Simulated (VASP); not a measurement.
# TiSi6Mo (Amm2) in VASP: notebook

TiSi6Mo is run at these levels: PBE; tasks: relaxation of cell and atoms, single point.

Everything below comes from runs of VASP 6.6.1. Logs are shortened: lines on timing, memory, paths and dates and some standing lists are left out, and cuts for length are marked.

## 1. The cell of the first run

Symmetry: Amm2, No. 38, orthorhombic system. The conventional cell has a = 3.650 Å, b = 3.700 Å, c = 17.400 Å, α = 90.00°, β = 90.00°, γ = 90.00°. Within 3.5 Å of Ti (site symmetry mm2) lie 10 Si at 2.51 to 2.90 Å and 2 Mo at 3.42 Å. Within 3.1 Å of Si (site symmetry mm2) lie 7 Si at 2.37 to 3.00 Å and 2 Ti at 2.53 Å. Si (site symmetry mm2) has 7 Si at 2.37 to 3.02 Å and 2 Mo at 2.51 Å within 3.1 Å. Si (site symmetry mm2) has 7 Si at 2.37 to 3.00 Å and 2 Mo at 2.53 Å within 3.1 Å. Si (site symmetry mm2) has 7 Si at 2.37 to 3.02 Å and 2 Ti at 2.51 Å within 3.1 Å. Si (site symmetry mm2) has 6 Si at 2.40 to 3.02 Å and 4 Mo at 2.68 Å and 2 Ti at 2.90 Å within 3.2 Å. Si (site symmetry mm2) has 6 Si at 2.40 to 3.02 Å and 4 Ti at 2.68 Å and 2 Mo at 2.90 Å within 3.2 Å. Mo (site symmetry mm2) has 10 Si at 2.51 to 2.90 Å and 2 Ti at 3.42 Å within 3.5 Å.

## 2. Relaxation of cell and atoms, PBE

INCAR reads:

```
SYSTEM = TiSi6Mo
ALGO     = Normal         ! electronic algorithm
EDIFF    = 1E-6           ! SCF threshold, eV
EDIFFG   = -0.08          ! ionic threshold
ENCUT    = 600            ! plane-wave cutoff, eV
GGA      = PE             ! functional
IBRION   = 2              ! ionic algorithm
ISIF     = 3              ! what is computed and relaxed
ISMEAR   = 0              ! smearing method
LASPH    = .TRUE.         ! aspherical terms in the spheres
LCHARG   = .FALSE.        ! write CHGCAR
LREAL    = .FALSE.        ! projectors in reciprocal space
LWAVE    = .FALSE.        ! write WAVECAR
NELM     = 60             ! most SCF steps
NSW      = 36             ! ionic steps
PREC     = Accurate       ! precision mode
SIGMA    = 0.2            ! smearing width, eV
```

KPOINTS reads:

```
k-points
0
G
  5 5 5
  0 0 0
```

POSCAR reads:

```
TiSi6Mo
1.0
    3.6500000000      0.0000000000      0.0000000000
    0.0000000000      1.8500000000      8.7000000000
    0.0000000000     -1.8500000000      8.7000000000
Ti Si Mo
1 6 1
Direct
    0.0000000000      0.0830000000      0.0830000000
    0.0000000000      0.6820000000      0.6820000000
    0.0000000000      0.8180000000      0.8180000000
    0.5000000000      0.3180000000      0.3180000000
    0.5000000000      0.1820000000      0.1820000000
    0.0000000000      0.4550000000      0.4550000000
    0.5000000000      0.5450000000      0.5450000000
    0.5000000000      0.9170000000      0.9170000000
```

Potentials or basis: VASP PAW PBE potentials, release 64 (Ti_sv, Si, Mo_sv).

On the command line:

```sh
$ cat potpaw_PBE.64/Ti_sv/POTCAR potpaw_PBE.64/Si/POTCAR potpaw_PBE.64/Mo_sv/POTCAR > POTCAR
$ mpirun -np 1 vasp_std > vasp.out
```

OUTCAR:

```text
SYSTEM = TiSi6Mo
   EDIFF = 1E-6
   EDIFFG = -0.08
   ENCUT = 600
   GGA = PE
   IBRION = 2
   ISIF = 3
   ISMEAR = 0
   LASPH = .TRUE.
   LREAL = .FALSE.
   NELM = 60
   NSW = 36
   PREC = Accurate

 ion  position               nearest neighbor table
   1  0.000  0.083  0.083-   5 2.51   5 2.51   2 2.53   2 2.53   7 2.68   7 2.68   7 2.68   7 2.68
                             6 2.90   6 2.90
   2  0.000  0.682  0.682-   3 2.37   1 2.53   1 2.53   5 2.60   5 2.60   5 2.60   5 2.60   7 3.00
                             7 3.00
   3  0.000  0.818  0.818-   2 2.37   8 2.51   8 2.51   4 2.60   4 2.60   4 2.60   4 2.60   6 3.02
                             6 3.02
   4  0.500  0.318  0.318-   5 2.37   8 2.53   8 2.53   3 2.60   3 2.60   3 2.60   3 2.60   6 3.00
                             6 3.00
   5  0.500  0.182  0.182-   4 2.37   1 2.51   1 2.51   2 2.60   2 2.60   2 2.60   2 2.60   7 3.02
                             7 3.02
   6  0.000  0.455  0.455-   7 2.40   7 2.40   8 2.68   8 2.68   8 2.68   8 2.68   1 2.90   1 2.90
                             4 3.00   4 3.00   3 3.02   3 3.02
   7  0.500  0.545  0.545-   6 2.40   6 2.40   1 2.68   1 2.68   1 2.68   1 2.68   8 2.90   8 2.90
                             2 3.00   2 3.00   5 3.02   5 3.02
   8  0.500  0.917  0.917-   3 2.51   3 2.51   4 2.53   4 2.53   6 2.68   6 2.68   6 2.68   6 2.68
                             7 2.90   7 2.90

  LATTYP: Found a base centered orthorhombic cell.
 ALAT       =     3.7000000000
 B/A-ratio  =     4.7027027027
 C/A-ratio  =     0.9864864865

  Lattice vectors:

 A1 = (   0.0000000000,   1.8500000000,  -8.7000000000)
 A2 = (   0.0000000000,   1.8500000000,   8.7000000000)
 A3 = (   3.6500000000,   0.0000000000,   0.0000000000)

Analysis of symmetry for initial positions (statically):
=====================================================================
 Subroutine PRICEL returns:
 Original cell was already a primitive cell.

 Routine SETGRP: Setting up the symmetry group for a
 base centered orthorhombic supercell.

 Subroutine GETGRP returns: Found  4 space group operations
 (whereof  4 operations were pure point group operations)
 out of a pool of  8 trial point group operations.

The static configuration has the point symmetry C_2v.

Analysis of symmetry for dynamics (positions and initial velocities):
=====================================================================
 Subroutine PRICEL returns:
 Original cell was already a primitive cell.

 Routine SETGRP: Setting up the symmetry group for a
 base centered orthorhombic supercell.

 Subroutine GETGRP returns: Found  4 space group operations
 (whereof  4 operations were pure point group operations)
 out of a pool of  8 trial point group operations.

The dynamic configuration has the point symmetry C_2v.

 Subroutine INISYM returns: Found  4 space group operations
 (whereof  4 operations are pure point group operations),
 and found     1 'primitive' translations

----------------------------------------------------------------------------------------

                                     Primitive cell

  volume of cell :     117.4935

  direct lattice vectors                    reciprocal lattice vectors
     3.650000000  0.000000000  0.000000000     0.273972603  0.000000000  0.000000000
     0.000000000  1.850000000  8.700000000     0.000000000  0.270270270  0.057471264
     0.000000000 -1.850000000  8.700000000     0.000000000 -0.270270270  0.057471264

  length of vectors
     3.650000000  8.894520785  8.894520785     0.273972603  0.276313165  0.276313165

  position of ions in fractional coordinates (direct lattice)
     0.000000000  0.083000000  0.083000000
     0.000000000  0.682000000  0.682000000
     0.000000000  0.818000000  0.818000000
     0.500000000  0.318000000  0.318000000
     0.500000000  0.182000000  0.182000000
     0.000000000  0.455000000  0.455000000
     0.500000000  0.545000000  0.545000000
     0.500000000  0.917000000  0.917000000

  ion indices of the primitive-cell ions
   primitive index   ion index
                 1           1
                 2           2
                 3           3
                 4           4
                 5           5
                 6           6
                 7           7
                 8           8

----------------------------------------------------------------------------------------

 KPOINTS: k-points

Automatic generation of k-mesh.
 Grid dimensions read from file:
 generate k-points for:    5    5    5

 Generating k-lattice:

  Cartesian coordinates                     Fractional coordinates (reciprocal lattice)
     0.054794521  0.000000000  0.000000000     0.200000000  0.000000000  0.000000000
     0.000000000  0.054054054  0.011494253     0.000000000  0.200000000  0.000000000
     0.000000000 -0.054054054  0.011494253     0.000000000  0.000000000  0.200000000

  Length of vectors
     0.054794521  0.055262633  0.055262633

[... 49 lines left out ...]
   NELECT =      50.0000    total number of electrons
   NUPDOWN=      -1.0000    fix difference up-down
   EMIN   =  10.00;   EMAX   =-10.00  energy-range for DOS
   EFERMI =   0.00;   METHOD = LEGACY
   ISMEAR =     0;   SIGMA  =   0.20  broadening in eV -4-tet -1-fermi 0-gaus
   EFERMI_NEDOS =   21; number of points for ismear=-14 and -15
   IALGO  =     38    algorithm
   IMIX   =      4    mixing-type and parameters
     AMIX     =   0.40;   BMIX     =  1.00
     AMIX_MAG =   1.60;   BMIX_MAG =  1.00
  volume/ion in A,a.u.               =      14.69        99.11
  Fermi-wavevector in a.u.,A,eV,Ry     =   1.231384  2.326979 20.630607  1.516307
  Thomas-Fermi vector in A             =   2.366196
   LORBIT       =      0    0 simple, 1 ext, 2 COOP (PROOUT), +10 PAW based schemes
   GGA     = PE    functional components
   LHFCALC =     F    Hartree Fock is set to
   AEXX    =    0.0000 exact exchange contribution
   IVDW    =     0    specifies the selected vdW correction
   LEPSILON=     F    determine dielectric tensor
   LRPA    =     F    only Hartree local field effects (RPA)
 conjugate gradient relaxation of ions
 non-spin polarized calculation
 Gauss-broadening in eV      SIGMA  =   0.20
  energy-cutoff  :      600.00
  volume of cell :      117.49
 maximum number of plane-waves:      3959
 NGX is ok and might be reduce to    30

--------------------------------------- Ionic step        1  -------------------------------------------

 number of electron      50.0000002 magnetization

 Free energy of the ion-electron system (eV)
  ---------------------------------------------------
  ext. energy  EPLUGINS =         0.00000000
  ---------------------------------------------------
  free energy    TOTEN  =       -52.15909382 eV

  energy without entropy =      -52.03787183  energy(sigma->0) =      -52.09848283

------------------------ aborting loop because EDIFF is reached ----------------------------------------

  FORCE on cell =-STRESS in cart. coord.  units (eV):
  Direction    XX          YY          ZZ          XY          YZ          ZX
  --------------------------------------------------------------------------------------
  -------------------------------------------------------------------------------------
  Total        0.5299857     -0.3714410      4.4808100      0.0000000      0.0000000      0.0000000
  in kB        7.2270468     -5.0650830     61.1016970      0.0000000      0.0000000      0.0000000
  external PRESSURE =      21.0878869 kB  Pullay stress =       0.0000000 kB
[... 107 lines left out ...]
  FREE ENERGIE OF THE ION-ELECTRON SYSTEM (eV)
  ---------------------------------------------------
  free  energy   TOTEN  =       -52.2506322147 eV

  energy  without entropy=      -52.1218911731  energy(sigma->0) =      -52.18626169

[... ionic steps 4 to 20 ...]

--------------------------------------- Ionic step       21  -------------------------------------------

 number of electron      49.9999997 magnetization

------------------------ aborting loop because EDIFF is reached ----------------------------------------

  FORCE on cell =-STRESS in cart. coord.  units (eV):
  Direction    XX          YY          ZZ          XY          YZ          ZX
  --------------------------------------------------------------------------------------
  -------------------------------------------------------------------------------------
  Total        0.1592308      0.2247970      0.1134406      0.0000000      0.0000000      0.0000000
  in kB        2.1829820      3.0818652      1.5552189      0.0000000      0.0000000      0.0000000
  external PRESSURE =       2.2733554 kB  Pullay stress =       0.0000000 kB
[... 69 lines left out ...]
  energy  without entropy=      -52.3725673952  energy(sigma->0) =      -52.39943239

--------------------------------------- Ionic step       23  -------------------------------------------

 number of electron      49.9999996 magnetization

 Free energy of the ion-electron system (eV)
  ---------------------------------------------------
  ext. energy  EPLUGINS =         0.00000000
  ---------------------------------------------------
  free energy    TOTEN  =       -52.42749351 eV

  energy without entropy =      -52.37312258  energy(sigma->0) =      -52.40030805

 E-fermi :  10.5797     XC(G=0): -11.5458

 val. band max:       10.5412690564   @ k =   0.2000  -0.4000   0.4000
 cond. band min:      10.6084219227   @ k =   0.0000   0.4000   0.4000
 fundamental gap:      0.0671528664
 Fermi energy:        10.5797411190

 k-point     1 :       0.0000    0.0000    0.0000
  band No.  band energies     occupation
      1     -50.4361      2.00000
      2     -46.3939      2.00000
      3     -24.6963      2.00000
      4     -24.6627      2.00000
      5     -24.4387      2.00000
      6     -22.7505      2.00000
[... 781 lines left out ...]
     29      11.8050      0.00000
     30      12.4359      0.00000

 [... further k-points ...]

------------------------ aborting loop because EDIFF is reached ----------------------------------------

  FORCE on cell =-STRESS in cart. coord.  units (eV):
  Direction    XX          YY          ZZ          XY          YZ          ZX
  --------------------------------------------------------------------------------------
  -------------------------------------------------------------------------------------
  Total       -0.3667501     -0.2061914     -0.1885898      0.0000000      0.0000000      0.0000000
  in kB       -5.0080336     -2.8155786     -2.5752250      0.0000000      0.0000000      0.0000000
  external PRESSURE =      -3.4662791 kB  Pullay stress =       0.0000000 kB
[... 23 lines left out ...]
  FREE ENERGIE OF THE ION-ELECTRON SYSTEM (eV)
  ---------------------------------------------------
  free  energy   TOTEN  =       -52.4274935111 eV

  energy  without entropy=      -52.3731225822  energy(sigma->0) =      -52.40030805

 reached required accuracy - stopping structural energy minimisation
```

It took 69 min on 1 thread of Intel Xeon Platinum 8375C at 2.90GHz (Ice Lake), shared host; peak memory 0.5 GiB.

Results:

| Property | Result |
| --- | --- |
| Free energy | -52.4275 eV |
| Relaxed volume | 14.67 Å³/atom |
| Relaxed cell | a = 3.900 Å, b = 8.919 Å, c = 8.919 Å, α = 22.22°, β = 90.00°, γ = 90.00° |
| Space group after relaxing (to 0.1 Å) | Amm2 (No. 38) |
| Energy gained by relaxing | 33.5 meV/atom |
| Ionic steps | 23 |
| Pressure after relaxing | -0.3 GPa |
| Largest force after relaxing | 0.064 eV/Å |
| Band gap on the k mesh | zero (bands 25 and 26 overlap by 0.90 eV) |

Forces on the atoms (eV/Å):
```
Ti   0.000  0.000  0.050
Si   0.000  0.000 -0.020
Si   0.000  0.000 -0.046
Si   0.000  0.000  0.064
Si   0.000  0.000  0.002
Si   0.000  0.000 -0.016
Si   0.000  0.000 -0.036
Mo   0.000  0.000  0.002
```

The path:
```csv
step,energy change (eV),largest force (eV/Å),pressure (GPa),volume (Å³)
1,0.0000,1.1402,2.11,117.49
2,-0.0875,0.3346,-2.77,120.78
3,-0.0915,0.2664,-1.98,120.18
4,-0.1179,0.1308,0.54,117.88
5,-0.1180,0.1162,0.41,118.01
6,-0.1244,0.1466,0.18,118.25
7,-0.1368,0.2519,-0.48,118.94
8,-0.1133,0.7403,-1.70,120.24
9,-0.1378,0.3332,-0.68,119.14
10,-0.1412,0.3472,-0.60,119.09
11,-0.1499,0.3890,-0.35,118.94
12,-0.1568,0.4720,0.11,118.61
13,-0.1661,0.4233,0.02,118.61
14,-0.1842,0.3819,-0.20,118.60
15,-0.1557,0.9644,-0.42,118.49
16,-0.1861,0.4252,-0.27,118.58
17,-0.2069,0.4424,-0.23,118.31
18,-0.2394,0.4610,0.08,117.45
19,-0.2600,0.2030,-0.14,117.31
20,-0.2623,0.2234,-0.20,117.24
21,-0.2667,0.1063,0.23,116.87
22,-0.2672,0.0921,0.43,116.70
23,-0.2684,0.0638,-0.35,117.33
```

Final structure:
```xyz
8
Lattice="3.9002 0.0000 0.0000 0.0000 1.7186 8.7521 0.0000 -1.7186 8.7521" Properties=species:S:1:pos:R:3 pbc="T T T"
Ti    0.0000    0.0000    1.3608
Si    0.0000    0.0000   12.0588
Si    0.0000    0.0000   14.4502
Si    1.9501    0.0000    5.4785
Si    1.9501    0.0000    3.1424
Si    0.0000    0.0000    7.9606
Si    1.9501    0.0000    9.4817
Mo    1.9501    0.0000   16.0839
```

Caveat: the relaxation stopped at a loose force limit of 0.08 eV/Å, so its end isn't a converged minimum.

## 3. Single point, PBE

This run uses another cell than the first one, of 14.63 Å³/atom.

INCAR reads:

```
PREC = Accurate
ENCUT = 520
EDIFF = 1E-6
ISMEAR = 0
SIGMA = 0.1
LREAL = F
LASPH = T
NELM = 80
ALGO = Normal
ISIF = 2
LWAVE = F
LCHARG = F
GGA = PE
NBANDS = 35
```

KPOINTS reads:

```
Automatic mesh
0
Gamma
  8 10 10
```

POSCAR reads:

```
TiSi6Mo
1.0
    3.8998842239      0.0000000000      0.0000000000
    0.0000000000      1.7188120724      8.7316495864
    0.0000000000     -1.7188120724      8.7316495864
Ti Si Mo
1 6 1
Direct
    0.0000000000      0.9229307264      0.9229307264
    0.0000000000      0.3111975488      0.3111975488
    0.0000000000      0.1745799460      0.1745799460
    0.5000000000      0.6861971255      0.6861971255
    0.5000000000      0.8198965696      0.8198965696
    0.0000000000      0.5461394172      0.5461394172
    0.5000000000      0.4585387412      0.4585387412
    0.5000000000      0.0805199254      0.0805199254
```

Potentials or basis: VASP PAW PBE potentials, release 64 (Ti_sv, Si, Mo_sv).

On the command line:

```sh
$ cat potpaw_PBE.64/Ti_sv/POTCAR potpaw_PBE.64/Si/POTCAR potpaw_PBE.64/Mo_sv/POTCAR > POTCAR
$ mpirun -np 1 vasp_std > vasp.out
```

It took 14 min on 1 thread of Intel Xeon 6975P-C (Granite Rapids), shared host; peak memory 0.78 GiB.

The run converged. Its results:

```yaml
Free_energy: -52.3964 eV
Pressure: 0.0 GPa
Largest_force: 0.012 eV/Å
Band_gap_on_the_k_mesh: zero (bands 25 and 26 overlap by 0.97 eV)
```

Forces on the atoms (eV/Å):
```
Ti   0.000  0.000 -0.006
Si   0.000  0.000 -0.002
Si   0.000  0.000  0.004
Si   0.000  0.000  0.012
Si   0.000  0.000 -0.004
Si   0.000  0.000 -0.005
Si   0.000  0.000  0.002
Mo   0.000  0.000  0.000
```

Levels at points of the mesh, in eV from the Fermi level:
```tsv
k point	band 21	band 22	band 23	band 24	band 25	band 26	band 27	band 28	band 29	band 30
(0.00, 0.00, 0.00)	-2.14	-1.98	-1.02	-0.88	0.53	0.56	0.60	1.04	1.20	1.32
(0.50, 0.00, 0.00)	-1.11	-0.85	-0.57	-0.33	0.24	0.60	0.72	0.84	0.91	1.33
(0.00, 0.50, 0.00)	-2.17	-1.79	-1.74	-0.66	-0.25	-0.24	0.06	0.12	0.52	1.01
(0.50, 0.50, 0.00)	-3.15	-3.07	-2.61	-2.58	-0.26	0.93	1.07	1.47	1.47	1.83
(0.00, 0.50, 0.50)	-2.30	-1.87	-1.49	-0.88	0.10	0.60	0.70	1.12	1.64	1.92
(0.50, 0.50, 0.50)	-1.40	-0.80	-0.79	0.04	0.12	0.59	0.82	1.04	1.53	1.67
```

## 4. Single point, PBE

This run uses another cell than the first one, of 14.63 Å³/atom.

INCAR reads:

```
PREC = Accurate ; ENCUT = 520
EDIFF = 1E-6 ; ISMEAR = 0
SIGMA = 0.1 ; LREAL = False
LASPH = True ; NELM = 60
ALGO = Normal ; ISIF = 2
LWAVE = False ; LCHARG = False
GGA = PE ; NBANDS = 35
```

KPOINTS is that of step 3.

POSCAR reads:

```
TiSi6Mo
1.0
    3.9008788789      0.0000000000      0.0000000000
    0.0000000000      1.7188679354      8.7285200608
    0.0000000000     -1.7188679354      8.7285200608
Ti Si Mo
1 6 1
Direct
    0.0000000000      0.9229495596      0.9229495596
    0.0000000000      0.3111985505      0.3111985505
    0.0000000000      0.1745082205      0.1745082205
    0.5000000000      0.6861956775      0.6861956775
    0.5000000000      0.8199385763      0.8199385763
    0.0000000000      0.5461649930      0.5461649930
    0.5000000000      0.4585449488      0.4585449488
    0.5000000000      0.0804994740      0.0804994740
```

On the command line:

```sh
$ cat potpaw_PBE.64/Ti_sv/POTCAR potpaw_PBE.64/Si/POTCAR potpaw_PBE.64/Mo_sv/POTCAR > POTCAR
$ mpirun -np 1 vasp_std > vasp.out
```

Wall time 12 min (1 thread of Intel Xeon 6975P-C (Granite Rapids), shared host); peak memory 0.78 GiB.

The run converged. Its results:

```
Free energy            : -52.3964 eV
Pressure               : 0.0 GPa
Largest force          : 0.013 eV/Å
Band gap on the k mesh : zero (bands 25 and 26 overlap by 0.97 eV)
```

Forces on the atoms (eV/Å):
```
Ti   0.000  0.000 -0.004
Si   0.000  0.000 -0.006
Si   0.000  0.000  0.011
Si   0.000  0.000  0.013
Si   0.000  0.000 -0.007
Si   0.000  0.000 -0.007
Si   0.000  0.000  0.001
Mo   0.000  0.000 -0.002
```

Levels at points of the mesh, in eV from the Fermi level:
```
           k point  band 23  band 24  band 25  band 26  band 27  band 28
(0.00, 0.00, 0.00)    -1.02    -0.88     0.53     0.56     0.60     1.04
(0.50, 0.00, 0.00)    -0.57    -0.32     0.24     0.60     0.72     0.84
(0.00, 0.50, 0.00)    -1.74    -0.66    -0.25    -0.24     0.06     0.12
(0.50, 0.50, 0.00)    -2.61    -2.57    -0.26     0.92     1.07     1.47
(0.00, 0.50, 0.50)    -1.49    -0.88     0.10     0.60     0.70     1.12
(0.50, 0.50, 0.50)    -0.79     0.05     0.12     0.59     0.82     1.04
```

## 5. The runs side by side

```tsv
task	cell	k mesh	cutoff (eV)	smearing	gap on the mesh (eV)	pressure (GPa)	largest force (eV/Å)
relaxation of cell and atoms	relaxed from a = 3.650, b = 8.895, c = 8.895 Å, angles 24.0, 90.0, 90.0°, 8 atoms, atomic positions A	5 × 5 × 5	600	gaussian 0.2 eV	none	-0.3	0.06
single point	a = 3.900, b = 8.899, c = 8.899 Å, angles 22.3, 90.0, 90.0°, 8 atoms, atomic positions B	8 × 10 × 10	520	gaussian 0.1 eV	none	0.0	0.01
single point	a = 3.901, b = 8.896, c = 8.896 Å, angles 22.3, 90.0, 90.0°, 8 atoms, atomic positions C	8 × 10 × 10	520	gaussian 0.1 eV	none	0.0	0.01
```

Alike in all rows: level PBE; potentials or basis VASP PAW PBE potentials, release 64 (Ti_sv, Si, Mo_sv); no spin polarisation.

Caveats: the relaxation stopped at a loose force limit of 0.08 eV/Å, so its end isn't a converged minimum (at least some runs).

Absolute energies hang on the potentials; compare differences alone.

The gap in the log of VASP goes by the Fermi energy; the results here count the filled bands.